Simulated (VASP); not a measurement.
Set up this calculation in VASP 6.6.1, as the native input.

```
Task                   : single point
Functional             : PBE
Potentials or basis    : VASP PAW PBE potentials, release 64 (B, As)
Cutoff                 : 500 eV
k mesh                 : 10 × 10 × 10
Occupations            : gaussian, width 0.02 eV
Spin                   : no spin polarisation
Dipole correction      : no
Further INCAR settings : ALGO = Normal; EDIFF = 1e-06; NBANDS = 11
```

The structure of BAs lies in POSCAR:

```
BAs
1.0
    0.0000000000      2.4047314406      2.4047314406
    2.4047314406      0.0000000000      2.4047314406
    2.4047314406      2.4047314406      0.0000000000
B As
1 1
Direct
    0.0000000000      0.0000000000      0.0000000000
    0.2500000000      0.2500000000      0.2500000000
```

The input as run:

INCAR

```
SYSTEM = BAs
ALGO = Normal ; EDIFF = 1E-6
ENCUT = 500 ; GGA = PE
GGA_COMPAT = .FALSE. ; ISIF = 2
ISMEAR = 0 ; LASPH = .TRUE.
LCHARG = .FALSE. ; LREAL = .FALSE.
LWAVE = .FALSE. ; NBANDS = 11
NELM = 120 ; PREC = Accurate
SIGMA = 0.02
```

KPOINTS

```
k-points
0
G
  10 10 10
  0 0 0
```

Potentials or basis: VASP PAW PBE potentials, release 64 (B, As).

The run is started by

```bash
$ cat potpaw_PBE.64/B/POTCAR potpaw_PBE.64/As/POTCAR > POTCAR
$ mpirun -np 1 vasp_std > vasp.out
```

It gave:

| Property | Result |
| --- | --- |
| Pressure | 0.6 GPa |
| Band gap on the k mesh | 1.20 eV (least direct gap 3.25 eV) |

It took 15 s on 1 thread of Intel Xeon 8481C, on a shared host, peak memory 0.16 GiB.
